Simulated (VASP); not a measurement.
# LiRe2 (Fm-3m) in VASP: single point with PBE

Aim: the single point of LiRe2 with PBE.

Program: VASP 6.6.1. These are calculated values, not measurements. Logs are shortened: lines on timing, memory, paths and dates and some standing lists are left out, and cuts for length are marked.

## Step 1: The cell of the first run

The structure is cubic, space group Fm-3m (No. 225). The conventional cell has a = 5.524 Å, b = 5.524 Å, c = 5.524 Å, α = 90.00°, β = 90.00°, γ = 90.00°. Li (site symmetry m-3m) has 8 Re at 2.39 Å within 3.2 Å. Re (site symmetry -43m) has 4 Li at 2.39 Å and 6 Re at 2.76 Å within 3.2 Å.

## Step 2: Single point, PBE

INCAR

```
ALGO = Normal
EDIFF = 1E-6
ENCUT = 520
GGA = PE
ISIF = 2
ISMEAR = 0
LASPH = True
LCHARG = False
LREAL = False
LWAVE = False
NBANDS = 16
NELM = 80
PREC = Accurate
SIGMA = 0.1
```

KPOINTS

```
k-points
0
Gamma
  6 6 6
```

POSCAR

```
LiRe2
1.0
    0.0000000000      2.7622190310      2.7622190310
    2.7622190310      0.0000000000      2.7622190310
    2.7622190310      2.7622190310      0.0000000000
Li Re
1 2
Direct
    0.0000000000      0.0000000000      0.0000000000
    0.2500000000      0.2500000000      0.2500000000
    0.7500000000      0.7500000000      0.7500000000
```

Potentials or basis: VASP PAW PBE potentials, release 64 (Li_sv, Re).

Launch:

```
$ cat potpaw_PBE.64/Li_sv/POTCAR potpaw_PBE.64/Re/POTCAR > POTCAR
$ mpirun -np 1 vasp_std > vasp.out
```

OUTCAR:

```text
EDIFF = 1E-6
   ENCUT = 520
   GGA = PE
   ISIF = 2
   ISMEAR = 0
   LASPH = True
   LREAL = False
   NELM = 80
   PREC = Accurate

 ion  position               nearest neighbor table
   1  0.000  0.000  0.000-   3 2.39   3 2.39   3 2.39   2 2.39   3 2.39   2 2.39   2 2.39   2 2.39

   2  0.250  0.250  0.250-   1 2.39   1 2.39   1 2.39   1 2.39   3 2.76   3 2.76   3 2.76   3 2.76
                             3 2.76   3 2.76
   3  0.750  0.750  0.750-   1 2.39   1 2.39   1 2.39   1 2.39   2 2.76   2 2.76   2 2.76   2 2.76
                             2 2.76   2 2.76

  LATTYP: Found a face centered cubic cell.
 ALAT       =     5.5244380620

  Lattice vectors:

 A1 = (   0.0000000000,   2.7622190310,   2.7622190310)
 A2 = (   2.7622190310,   0.0000000000,   2.7622190310)
 A3 = (   2.7622190310,   2.7622190310,   0.0000000000)

Analysis of symmetry for initial positions (statically):
=====================================================================
 Subroutine PRICEL returns:
 Original cell was already a primitive cell.

 Routine SETGRP: Setting up the symmetry group for a
 face centered cubic supercell.

 Subroutine GETGRP returns: Found 48 space group operations
 (whereof 48 operations were pure point group operations)
 out of a pool of 48 trial point group operations.

The static configuration has the point symmetry O_h .

Analysis of symmetry for dynamics (positions and initial velocities):
=====================================================================
 Subroutine PRICEL returns:
 Original cell was already a primitive cell.

 Routine SETGRP: Setting up the symmetry group for a
 face centered cubic supercell.

 Subroutine GETGRP returns: Found 48 space group operations
 (whereof 48 operations were pure point group operations)
 out of a pool of 48 trial point group operations.

The dynamic configuration has the point symmetry O_h .

 Subroutine INISYM returns: Found 48 space group operations
 (whereof 48 operations are pure point group operations),
 and found     1 'primitive' translations

----------------------------------------------------------------------------------------

                                     Primitive cell

  volume of cell :      42.1507

[... 79 lines left out ...]
   ENCUT  =  520.0 eV  38.22 Ry    6.18 a.u.   7.26  7.26  7.26*2*pi/ulx,y,z
   NELM   =     80;   NELMIN=  2; NELMDL= -5     # of ELM steps
   EDIFF  = 0.1E-05   stopping-criterion for ELM
   LREAL  =      F    real-space projection
   EDIFFG = 0.1E-04   stopping-criterion for IOM
   NSW    =      0    number of steps for IOM
   IBRION =     -1    ionic relax: 0-MD 1-quasi-New 2-CG
   NFREE  =      0    steps in history (QN), initial steepest desc. (CG)
   ISIF   =      2    stress and relaxation
   ISYM   =      2    0-nonsym 1-usesym 2-fastsym
   POTIM  = 0.5000    time-step for ionic-motion
   TEBEG  =    0.0;   TEEND  =   0.0 temperature during run
   PSTRESS=    0.0 pullay stress
   NELECT =      17.0000    total number of electrons
   NUPDOWN=      -1.0000    fix difference up-down
   EMIN   =  10.00;   EMAX   =-10.00  energy-range for DOS
   EFERMI =   0.00;   METHOD = LEGACY
   ISMEAR =     0;   SIGMA  =   0.10  broadening in eV -4-tet -1-fermi 0-gaus
   EFERMI_NEDOS =   21; number of points for ismear=-14 and -15
   IALGO  =     38    algorithm
   IMIX   =      4    mixing-type and parameters
     AMIX     =   0.40;   BMIX     =  1.00
     AMIX_MAG =   1.60;   BMIX_MAG =  1.00
  volume/ion in A,a.u.               =      14.05        94.82
  Fermi-wavevector in a.u.,A,eV,Ry     =   1.209548  2.285714 19.905403  1.463006
  Thomas-Fermi vector in A             =   2.345122
   LORBIT       =      0    0 simple, 1 ext, 2 COOP (PROOUT), +10 PAW based schemes
   GGA     = PE    functional components
   LHFCALC =     F    Hartree Fock is set to
   AEXX    =    0.0000 exact exchange contribution
   IVDW    =     0    specifies the selected vdW correction
   LEPSILON=     F    determine dielectric tensor
   LRPA    =     F    only Hartree local field effects (RPA)
 non-spin polarized calculation
 Gauss-broadening in eV      SIGMA  =   0.10
  energy-cutoff  :      520.00
  volume of cell :       42.15
 maximum number of plane-waves:      1158
 NGX is ok and might be reduce to    30

 number of electron      17.0000006 magnetization

 Free energy of the ion-electron system (eV)
  ---------------------------------------------------
  ext. energy  EPLUGINS =         0.00000000
  ---------------------------------------------------
  free energy    TOTEN  =       -22.78235173 eV

  energy without entropy =      -22.77542522  energy(sigma->0) =      -22.77888847

 E-fermi :   5.8545     XC(G=0): -12.2214

 val. band max:        5.6924645708   @ k =   0.5000   0.0000   0.0000
 cond. band min:       5.8935953181   @ k =  -0.3333   0.5000   0.1667
 fundamental gap:      0.2011307473
 Fermi energy:         5.8544982824

 k-point     1 :       0.0000    0.0000    0.0000
  band No.  band energies     occupation
      1     -38.4353      2.00000
      2      -2.0686      2.00000
      3       1.5398      2.00000
      4       1.5398      2.00000
      5       1.5398      2.00000
      6       1.5782      2.00000
[... 281 lines left out ...]
      3       1.7215      2.00000
      4       1.9840      2.00000
      5       3.0250      2.00000
      6       3.3907      2.00000
[... 8 lines left out ...]
     15      11.5517      0.00000
     16      16.9126      0.00000

------------------------ aborting loop because EDIFF is reached ----------------------------------------

  FORCE on cell =-STRESS in cart. coord.  units (eV):
  Direction    XX          YY          ZZ          XY          YZ          ZX
  --------------------------------------------------------------------------------------
  -------------------------------------------------------------------------------------
  Total       -0.0546501     -0.0546501     -0.0546501      0.0000000     -0.0000000     -0.0000000
  in kB       -2.0772898     -2.0772898     -2.0772898      0.0000000     -0.0000000     -0.0000000
  external PRESSURE =      -2.0772898 kB  Pullay stress =       0.0000000 kB

 VOLUME and BASIS-vectors are now :
 -----------------------------------------------------------------------------
  energy-cutoff  :      520.00
  volume of cell :       42.15
      direct lattice vectors                 reciprocal lattice vectors
     0.000000000  2.762219031  2.762219031    -0.181013886  0.181013886  0.181013886
     2.762219031  0.000000000  2.762219031     0.181013886 -0.181013886  0.181013886
     2.762219031  2.762219031  0.000000000     0.181013886  0.181013886 -0.181013886

 POSITION                                       TOTAL-FORCE (eV/Angst)
 -----------------------------------------------------------------------------------
      0.00000      0.00000      0.00000        -0.000000     -0.000000     -0.000000
      1.38111      1.38111      1.38111        -0.000000     -0.000000     -0.000000
      4.14333      4.14333      4.14333         0.000000      0.000000      0.000000
 -----------------------------------------------------------------------------------
    total drift:                               -0.000000      0.000000      0.000000

  FREE ENERGIE OF THE ION-ELECTRON SYSTEM (eV)
  ---------------------------------------------------
  free  energy   TOTEN  =       -22.7823517258 eV

  energy  without entropy=      -22.7754252230  energy(sigma->0) =      -22.77888847
```

stdout:

```text
POSCAR found type information on POSCAR LiRe
 POSCAR found :  2 types and       3 ions
 scaLAPACK will be used
 LDA part: xc-table for (Slater+PW92), standard interpolation
 POSCAR, INCAR and KPOINTS ok, starting setup
 FFT: planning ... GRIDC
 FFT: planning ... GRID_SOFT
 FFT: planning ... GRID
 WAVECAR not read
 entering main loop
```

Run time: 20 s. Hardware: 1 thread of Intel Xeon Platinum 8375C at 2.90GHz (Ice Lake), shared host; peak memory 0.17 GiB.

Results:

```yaml
Free_energy: -22.7824 eV
Band_gap_on_the_k_mesh: zero (an odd number of electrons rules out a gap without spin polarisation)
```

Levels at points of the mesh, in eV from the Fermi level:
| k point | band 5 | band 6 | band 7 | band 8 | band 9 | band 10 | band 11 | band 12 |
| --- | --- | --- | --- | --- | --- | --- | --- | --- |
| (0.00, 0.00, 0.00) | -4.31 | -4.28 | -4.28 | 2.39 | 2.39 | 2.39 | 4.64 | 4.64 |
| (0.50, 0.00, 0.00) | -2.44 | -1.80 | -1.80 | -0.45 | -0.45 | -0.38 | -0.38 | -0.16 |
| (0.50, 0.50, 0.00) | -3.41 | -0.60 | -0.60 | -0.47 | 0.22 | 0.22 | 2.38 | 2.38 |

Caveat: the cutoff is under 1.25 times the usual one of these potentials, so pressure, stress and relaxed cells hold a basis-set (Pulay) error; spin-orbit coupling is left out, which moves the levels of the heavy elements.

The gap in the log of VASP goes by the Fermi energy; the results here count the filled bands.